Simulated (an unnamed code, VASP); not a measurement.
**Two plane-wave programs on NbP**

```xyz
4
Lattice="3.3163 0.0000 0.0000 -1.6581 2.8720 0.0431 0.0000 0.1007 6.7164" Properties=species:S:1:pos:R:3 pbc="T T T"
Nb    0.0000    0.0000    0.0000
Nb    0.0000    0.0504    3.3582
P     0.0000    1.9398    1.7078
P     1.6581    1.0329    5.0517
```

Change from the starting cell: strain e4 = +0.03, atoms carried along.

Alike in both runs: task single point; functional PBE; k mesh 10 × 10 × 8; occupations gaussian, width 0.05 eV; no spin polarisation.

```csv
,VASP,unnamed code
version,VASP 6.6.1,unnamed code
potentials or method,"VASP PAW PBE potentials, release 64 (Nb_sv, P)","scalar-relativistic, plane waves, PAW"
plane-wave cutoff (eV),500,420
valence electrons in the cell,36,36
```

|  | VASP | unnamed code | unnamed code less VASP |
| --- | --- | --- | --- |
| gap on the k mesh at the Fermi level (eV) | none | none | - |
| pressure (GPa) | -0.2 | 0.2 | +0.40 |
| traceless stress, the component that is largest in VASP (GPa) | -6.20 | -6.21 | -0.014 |
| rms of the force components (eV/Å) | 0.009 | 0.009 | 0.0000 |

Atom by atom the forces differ by 0.000 eV/Å (rms over components). A gap of «none» marks a metal or a gap that the smearing closes. With one functional, cell and mesh, what is left measures potentials, basis and numerics.

Run times:

- unnamed code: 6.3 s of wall time on 2 threads of an Arm Neoverse V2, started by `dft run input.yaml --threads 2 --pin off --max-ram 2662MiB --backend cpu --events-out ev --progress --plain --runs-dir out`.

Each time is that of a single run on a host shared with other jobs, which can slow it. A time includes anything else that the run computed. The unnamed code was a development build.
